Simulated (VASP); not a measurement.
# Sm (Fd-3m) in VASP: notebook, part 2 of 2

VASP 6.6.1. The steps go on from the part before.

## 3. Electric field gradients, PBE, collinear spin, ferromagnetic start (34.65 Å³/atom)

This run uses another cell than the first one, of 34.65 Å³/atom.

INCAR

```
PREC = Accurate
ENCUT = 520
EDIFF = 1E-8
ISMEAR = -1
SIGMA = 0.03
LREAL = False
LASPH = True
NELM = 200
ALGO = Normal
ISIF = 2
LWAVE = False
LCHARG = False
ISPIN = 2
MAGMOM = 5 5
LORBIT = 11
LMAXMIX = 6
GGA = PE
LEFG = True
NBANDS = 27
GGA_COMPAT = False
```

KPOINTS

```
Automatic mesh
0
Gamma
  10 10 10
```

POSCAR

```
Sm
1.0
    0.0000000000      3.2601097501      3.2601097501
    3.2601097501      0.0000000000      3.2601097501
    3.2601097501      3.2601097501      0.0000000000
Sm
2
Direct
    0.0000000000      0.0000000000      0.0000000000
    0.2500000000      0.2500000000      0.2500000000
```

Potentials or basis: VASP PAW PBE potentials, release 64 (Sm).

The run is started by

```
$ cat potpaw_PBE.64/Sm/POTCAR > POTCAR
$ mpirun -np 1 vasp_std > vasp.out
```

OUTCAR:

```text
PREC = Accurate
   ENCUT = 520
   EDIFF = 1E-8
   ISMEAR = -1
   LREAL = False
   LASPH = True
   NELM = 200
   ISIF = 2
   ISPIN = 2
   LORBIT = 11
   GGA = PE

 ion  position               nearest neighbor table
   1  0.000  0.000  0.000-   2 2.82   2 2.82   2 2.82   2 2.82
   2  0.250  0.250  0.250-   1 2.82   1 2.82   1 2.82   1 2.82

  LATTYP: Found a face centered cubic cell.
 ALAT       =     6.5202195002

  Lattice vectors:

 A1 = (   0.0000000000,   3.2601097501,   3.2601097501)
 A2 = (   3.2601097501,   0.0000000000,   3.2601097501)
 A3 = (   3.2601097501,   3.2601097501,   0.0000000000)

Analysis of symmetry for initial positions (statically):
=====================================================================
 Subroutine PRICEL returns:
 Original cell was already a primitive cell.

 Routine SETGRP: Setting up the symmetry group for a
 face centered cubic supercell.

 Subroutine GETGRP returns: Found 48 space group operations
 (whereof 24 operations were pure point group operations)
 out of a pool of 48 trial point group operations.

The static configuration has the point symmetry T_d .
 The point group associated with its full space group is O_h .

Analysis of symmetry for dynamics (positions and initial velocities):
=====================================================================
 Subroutine PRICEL returns:
 Original cell was already a primitive cell.

 Routine SETGRP: Setting up the symmetry group for a
 face centered cubic supercell.

 Subroutine GETGRP returns: Found 48 space group operations
 (whereof 24 operations were pure point group operations)
[... 1627 lines left out ...]
  Total       -0.1586117     -0.1586117     -0.1586117     -0.0000000     -0.0000000     -0.0000000
  in kB       -3.6670695     -3.6670695     -3.6670695     -0.0000000     -0.0000000     -0.0000000
  external PRESSURE =      -3.6670695 kB  Pullay stress =       0.0000000 kB

 VOLUME and BASIS-vectors are now :
 -----------------------------------------------------------------------------
  energy-cutoff  :      520.00
  volume of cell :       69.30
      direct lattice vectors                 reciprocal lattice vectors
     0.000000000  3.260109750  3.260109750    -0.153369070  0.153369070  0.153369070
     3.260109750  0.000000000  3.260109750     0.153369070 -0.153369070  0.153369070
     3.260109750  3.260109750  0.000000000     0.153369070  0.153369070 -0.153369070

 POSITION                                       TOTAL-FORCE (eV/Angst)
 -----------------------------------------------------------------------------------
      0.00000      0.00000      0.00000         0.000000      0.000000      0.000000
      1.63005      1.63005      1.63005        -0.000000     -0.000000     -0.000000
 -----------------------------------------------------------------------------------
    total drift:                                0.000000      0.000000      0.000000

  FREE ENERGIE OF THE ION-ELECTRON SYSTEM (eV)
  ---------------------------------------------------
  free  energy   TOTEN  =       -16.6396436961 eV

  energy  without entropy=      -16.6053141036  energy(sigma->0) =      -16.62247890

 Electric field gradients (V/A^2)
---------------------------------------------------------------------
 ion       V_xx      V_yy      V_zz      V_xy      V_xz      V_yz
---------------------------------------------------------------------
   1      -0.000    -0.000     0.000    -0.000    -0.000    -0.000
   2      -0.000    -0.000     0.000    -0.000    -0.000    -0.000
---------------------------------------------------------------------

 Electric field gradients after diagonalization (V/A^2)
 (convention: |V_zz| > |V_xx| > |V_yy|)
----------------------------------------------------------------------
 ion       V_xx      V_yy      V_zz     asymmetry (V_yy - V_xx)/ V_zz
----------------------------------------------------------------------
   1       0.000     0.000    -0.000       0.000
   2       0.000     0.000    -0.000       0.000
----------------------------------------------------------------------

           NMR quadrupolar parameters

 Cq : quadrupolar parameter    Cq=e*Q*V_zz/h
 eta: asymmetry parameters     (V_yy - V_xx)/ V_zz
 Q  : nuclear electric quadrupole moment in mb (millibarn)
----------------------------------------------------------------------
 ion       Cq(MHz)       eta       Q (mb)
----------------------------------------------------------------------
   1      -0.000       0.000       1.000
   2      -0.000       0.000       1.000
----------------------------------------------------------------------

 total charge

# of ion       s       p       d       f       tot
--------------------------------------------------
    1        2.034   5.589   0.716   5.598  13.936
    2        2.034   5.589   0.716   5.598  13.936
--------------------------------------------------
tot          4.068  11.177   1.432  11.196  27.873

 magnetization (x)

# of ion       s       p       d       f       tot
--------------------------------------------------
    1        0.000  -0.095   0.317   5.567   5.789
    2        0.000  -0.095   0.317   5.567   5.789
--------------------------------------------------
tot          0.000  -0.190   0.634  11.135  11.579
```

stdout:

```text
POSCAR found type information on POSCAR Sm
 POSCAR found :  1 types and       2 ions
 scaLAPACK will be used
 LDA part: xc-table for (Slater+PW92), standard interpolation
 POSCAR, INCAR and KPOINTS ok, starting setup
 FFT: planning ... GRIDC
 FFT: planning ... GRID_SOFT
 FFT: planning ... GRID
 WAVECAR not read
 entering main loop
ion   1

ion   2
```

Wall time 13 min (1 thread of Intel Xeon 8259CL, shared host); peak memory 0.34 GiB.

What came out:

- Free energy: -16.6396 eV
- Pressure: -0.4 GPa
- Net moment: 12.63 μB per cell
- Site moments: Sm +5.79 μB
- Largest electric field gradient by atom: under 0.05 V/Å² on every atom
- Valence electrons inside the program's atomic spheres: Sm 13.94

Caveat: the magnetic or orbital state may not be the lowest; semilocal functionals describe open f shells poorly, which spoils levels, moments and volumes. The state reached can hang on the start; a lower one may exist.
